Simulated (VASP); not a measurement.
# Hf in VASP: single point with PBEsol+D3(BJ)

Aim: the single point of Hf with PBEsol+D3(BJ).

Everything below comes from runs of VASP 6.6.1. Logs are shortened: lines on timing, memory, paths and dates and some standing lists are left out, and cuts for length are marked.

## 1. The cell of the first run

The cell holds a slab with vacuum, 3 atoms: a = 3.126 Å, b = 3.126 Å, c = 24.970 Å, α = 90.00°, β = 90.00°, γ = 120.00°.

## 2. Single point, PBEsol+D3(BJ)

Contents of INCAR:

```
PREC = Accurate ; ENCUT = 400
EDIFF = 1E-6 ; ISMEAR = 1
SIGMA = 0.1 ; LREAL = F
LASPH = T ; NELM = 120
ALGO = Normal ; ISIF = 2
LWAVE = F ; LCHARG = F
LDIPOL = T ; IDIPOL = 3
DIPOL = 0.5 0.5 0.377 ; GGA = PS
IVDW = 12 ; NBANDS = 22
GGA_COMPAT = F ; NELMDL = -8
```

Contents of KPOINTS:

```
regular mesh
0
Gamma
  12 12 1
```

Contents of POSCAR:

```
Hf
1.0
    3.1257825885      0.0000000000      0.0000000000
   -1.5628912943      2.7070071284      0.0000000000
    0.0000000000      0.0000000000     24.9702564757
Hf
3
Direct
    0.6666666667      0.3333333333      0.2803335243
    0.3333333333      0.6666666667      0.3757451630
    0.6666666667      0.3333333333      0.4759094841
```

Potentials or basis: VASP PAW PBE potentials, release 64 (Hf_pv).

Started as:

```sh
cat potpaw_PBE.64/Hf_pv/POTCAR > POTCAR
mpirun -np 1 vasp_std > vasp.out
```

OUTCAR:

```text
PREC = Accurate
   ENCUT = 400
   EDIFF = 1E-6
   ISMEAR = 1
   LREAL = F
   LASPH = T
   NELM = 120
   ISIF = 2
   GGA = PS
   IVDW = 12
   NELMDL = -8
 IVDW          = 12

 ion  position               nearest neighbor table
   1  0.667  0.333  0.280-   2 2.99   2 2.99   2 2.99
   2  0.333  0.667  0.376-   1 2.99   1 2.99   1 2.99   3 3.08   3 3.08   3 3.08
   3  0.667  0.333  0.476-   2 3.08   2 3.08   2 3.08

  LATTYP: Found a hexagonal cell.
 ALAT       =     3.1257825885
 C/A-ratio  =     7.9884815302

  Lattice vectors:

 A1 = (   3.1257825885,   0.0000000000,   0.0000000000)
 A2 = (  -1.5628912943,   2.7070071284,   0.0000000000)
 A3 = (   0.0000000000,   0.0000000000,  24.9702564757)

Analysis of symmetry for initial positions (statically):
=====================================================================
 Subroutine PRICEL returns:
 Original cell was already a primitive cell.

 Routine SETGRP: Setting up the symmetry group for a
 hexagonal supercell.

 Subroutine GETGRP returns: Found  6 space group operations
 (whereof  6 operations were pure point group operations)
 out of a pool of 24 trial point group operations.

The static configuration has the point symmetry C_3v.

Analysis of symmetry for dynamics (positions and initial velocities):
=====================================================================
 Subroutine PRICEL returns:
 Original cell was already a primitive cell.

 Routine SETGRP: Setting up the symmetry group for a
 hexagonal supercell.

 Subroutine GETGRP returns: Found  6 space group operations
 (whereof  6 operations were pure point group operations)
 out of a pool of 24 trial point group operations.

The dynamic configuration has the point symmetry C_3v.

 Subroutine INISYM returns: Found  6 space group operations
 (whereof  6 operations are pure point group operations),
 and found     1 'primitive' translations

----------------------------------------------------------------------------------------

                                     Primitive cell

  volume of cell :     211.2862

  direct lattice vectors                    reciprocal lattice vectors
     3.125782588  0.000000000  0.000000000     0.319919883  0.184705831  0.000000000
    -1.562891294  2.707007128  0.000000000     0.000000000  0.369411661  0.000000000
[... 82 lines left out ...]
   LREAL  =      F    real-space projection
   EDIFFG = 0.1E-04   stopping-criterion for IOM
   NSW    =      0    number of steps for IOM
   IBRION =     -1    ionic relax: 0-MD 1-quasi-New 2-CG
   NFREE  =      0    steps in history (QN), initial steepest desc. (CG)
   ISIF   =      2    stress and relaxation
   ISYM   =      2    0-nonsym 1-usesym 2-fastsym
   POTIM  = 0.5000    time-step for ionic-motion
   TEBEG  =    0.0;   TEEND  =   0.0 temperature during run
   PSTRESS=    0.0 pullay stress
   NELECT =      30.0000    total number of electrons
   NUPDOWN=      -1.0000    fix difference up-down
   EMIN   =  10.00;   EMAX   =-10.00  energy-range for DOS
   EFERMI =   0.00;   METHOD = LEGACY
   ISMEAR =     1;   SIGMA  =   0.10  broadening in eV -4-tet -1-fermi 0-gaus
   EFERMI_NEDOS =   21; number of points for ismear=-14 and -15
   IALGO  =     38    algorithm
   IMIX   =      4    mixing-type and parameters
     AMIX     =   0.40;   BMIX     =  1.00
     AMIX_MAG =   1.60;   BMIX_MAG =  1.00
  volume/ion in A,a.u.               =      70.43       475.28
  Fermi-wavevector in a.u.,A,eV,Ry     =   0.854066  1.613951  9.924485  0.729429
  Thomas-Fermi vector in A             =   1.970605
   LORBIT       =      0    0 simple, 1 ext, 2 COOP (PROOUT), +10 PAW based schemes
   GGA     = PS    functional components
   LHFCALC =     F    Hartree Fock is set to
   AEXX    =    0.0000 exact exchange contribution
   IVDW    =    12    specifies the selected vdW correction
   LEPSILON=     F    determine dielectric tensor
   LRPA    =     F    only Hartree local field effects (RPA)
 non-spin polarized calculation
 Methfessel and Paxton  Order N= 1 SIGMA  =   0.10
  energy-cutoff  :      400.00
  volume of cell :      211.29
 maximum number of plane-waves:      3873
   NGX = 11   NGY = 11   NGZ = 81

 dipolmoment           0.000000      0.000000      0.000485 electrons x Angstroem

 number of electron      29.9999991 magnetization

 dipolmoment           0.000000      0.000000     -0.003789 electrons x Angstroem

 Free energy of the ion-electron system (eV)
  ---------------------------------------------------
  ext. energy  EPLUGINS =         0.00000000
  ---------------------------------------------------
  free energy    TOTEN  =       -29.43779220 eV

  energy without entropy =      -29.43705439  energy(sigma->0) =      -29.43754626

 E-fermi :  -1.4333     XC(G=0):  -4.3203

 val. band max:       -1.4378049844   @ k =   0.4167   0.0833   0.0000
 cond. band min:      -1.4300143575   @ k =   0.4167  -0.0000   0.0000
 fundamental gap:      0.0077906269
 Fermi energy:        -1.4333199298

 k-point     1 :       0.0000    0.0000    0.0000
  band No.  band energies     occupation
      1     -32.3142      2.00000
      2     -32.1174      2.00000
      3     -31.6317      2.00000
      4     -31.6317      2.00000
      5     -31.5872      2.00000
      6     -31.5872      2.00000
[... 464 lines left out ...]
     21       2.5145      0.00000
     22       2.9082      0.00000

------------------------ aborting loop because EDIFF is reached ----------------------------------------

 vacuum level on the upper side and lower side of the slab       (xc-potential included)        -0.046         0.033

 Edisp (eV)   -0.97784

 E8    (eV) :    -0.7560

  FORCE on cell =-STRESS in cart. coord.  units (eV):
  Direction    XX          YY          ZZ          XY          YZ          ZX
  --------------------------------------------------------------------------------------
  -------------------------------------------------------------------------------------
  Total      -2.61588    -2.61588    -0.92736     0.00000     0.00000     0.00000
  in kB     -19.83617   -19.83617    -7.03214     0.00000     0.00000     0.00000
  external pressure =      -15.57 kB  Pullay stress =        0.00 kB

 VOLUME and BASIS-vectors are now :
 -----------------------------------------------------------------------------
  energy-cutoff  :      400.00
  volume of cell :      211.29
      direct lattice vectors                 reciprocal lattice vectors
     3.125782588  0.000000000  0.000000000     0.319919883  0.184705831  0.000000000
    -1.562891294  2.707007128  0.000000000     0.000000000  0.369411661  0.000000000
     0.000000000  0.000000000 24.970256476     0.000000000  0.000000000  0.040047646

 POSITION                                       TOTAL-FORCE (eV/Angst)
 -----------------------------------------------------------------------------------
      1.56289      0.90234      7.00000         0.000000     -0.000000     -0.029871
     -0.00000      1.80467      9.38245        -0.000000      0.000000      0.413201
      1.56289      0.90234     11.88358         0.000000     -0.000000     -0.383330
 -----------------------------------------------------------------------------------
    total drift:                               -0.000000      0.000000      0.001104

  FREE ENERGIE OF THE ION-ELECTRON SYSTEM (eV)
  ---------------------------------------------------
  free  energy   TOTEN  =       -30.4156325896 eV

  energy  without entropy=      -30.4148947823  energy(sigma->0) =      -30.41538665

 vacuum level on the upper side and lower side of the slab         2.797         2.987
```

OSZICAR:

```text
N       E                     dE             d eps       ncg     rms          rms(c)
DAV:   1     0.709856026553E+02    0.70986E+02   -0.14954E+04  1228   0.896E+02
DAV:   2    -0.265792319954E+02   -0.97565E+02   -0.92319E+02  1044   0.210E+02
DAV:   3    -0.321458104217E+02   -0.55666E+01   -0.53258E+01  1032   0.385E+01
[... 33 lines left out ...]
DAV:  37    -0.294377828735E+02   -0.54989E-05   -0.38595E-06   736   0.999E-03    0.256E-02
DAV:  38    -0.294377882535E+02   -0.53800E-05   -0.54639E-07   640   0.352E-03    0.282E-02
DAV:  39    -0.294377907851E+02   -0.25316E-05   -0.11065E-06   620   0.399E-03    0.166E-02
DAV:  40    -0.294377918556E+02   -0.10706E-05   -0.38828E-06   702   0.654E-03    0.406E-03
DAV:  41    -0.294377921961E+02   -0.34046E-06   -0.19552E-07   436   0.251E-03
   1 F= -.30415633E+02 E0= -.30415387E+02  d E =-.737807E-03
```

Wall time 3.8 min (1 thread of Intel Xeon (Emerald Rapids), shared host); peak memory 0.25 GiB.

What came out:

```
Free energy                : -30.4156 eV
Largest force              : 0.413 eV/Å
Band gap on the k mesh     : zero (bands 15 and 16 overlap by 1.18 eV)
Dispersion energy per atom : -0.326 eV
```

Forces in eV/Å, atoms in the order of the input:
```
Hf   0.000  0.000 -0.030
Hf   0.000  0.000  0.413
Hf   0.000  0.000 -0.383
```

Caveat: the PAW data sets were made with another functional, which shifts forces and pressure a little; spin-orbit coupling is left out, which moves the levels of the heavy elements.
